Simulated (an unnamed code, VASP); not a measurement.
**AlGa3N4: VASP beside the unnamed code**

```xyz
8
Lattice="5.1389 0.0000 0.0000 0.0000 3.1634 0.0000 -0.0037 0.0000 5.4770" Properties=species:S:1:pos:R:3 pbc="T T T"
Al    0.0005    1.5817    3.6548
Ga    2.5640    1.5817    1.8351
Ga    2.5625    0.0000    4.5539
Ga    5.1376    0.0000    0.9102
N     0.5310    1.5817    1.9236
N     0.5185    0.0000    4.5817
N     3.1053    0.0000    0.9683
N     3.1626    1.5817    3.7127
```

Change from the starting cell: all N atoms moved +0.100 Å, as atom 5 towards its neighbour atom 8 (N) at 3.080 Å.

Alike in both runs: task single point; functional r2SCAN; k mesh 6 × 8 × 4; occupations gaussian, width 0.05 eV; no spin polarisation.

|  | VASP | unnamed code |
| --- | --- | --- |
| version | VASP 6.6.1 | unnamed code |
| potentials or method | VASP PAW PBE potentials, release 64 (Al, Ga_d, N) | scalar-relativistic, plane waves, PAW |
| plane-wave cutoff (eV) | 520 | 500 |
| valence electrons in the cell | 62 | 62 |

|  | VASP | unnamed code | unnamed code less VASP |
| --- | --- | --- | --- |
| gap on the k mesh at the Fermi level (eV) | 2.80 | 2.79 | -0.005 |
| least direct gap on the mesh (eV) | 2.80 | 2.79 | -0.005 |
| pressure (GPa) | 1.9 | 1.1 | -0.78 |
| traceless stress, the component that is largest in VASP (GPa) | -5.63 | -5.42 | +0.211 |
| rms of the force components (eV/Å) | 0.755 | 0.743 | -0.0124 |

VASP's potentials were made for PBE, not for r2SCAN. Atom by atom the forces differ by 0.031 eV/Å (rms over components). The functional is the same, so the differences come from potentials, cutoffs and numerics.

Run times:

|  | VASP | unnamed code |
| --- | --- | --- |
| wall time | not given | 15 s |
| run on | 1 core | 2 threads |
| processor | AMD EPYC 9R45 (Zen 5) | virtual AMD Turin (Zen 5) |
| launch command | `mpirun -np 1 vasp_std > vasp.out` | `dft run input.yaml --threads 2 --pin off --max-ram 5120MiB --backend cpu --events-out ev --progress --plain --runs-dir out` |

Each time is that of a single run on a host shared with other jobs, which can slow it. A time includes anything else that the run computed. The unnamed code was a development build. These times show the scale of the cost.
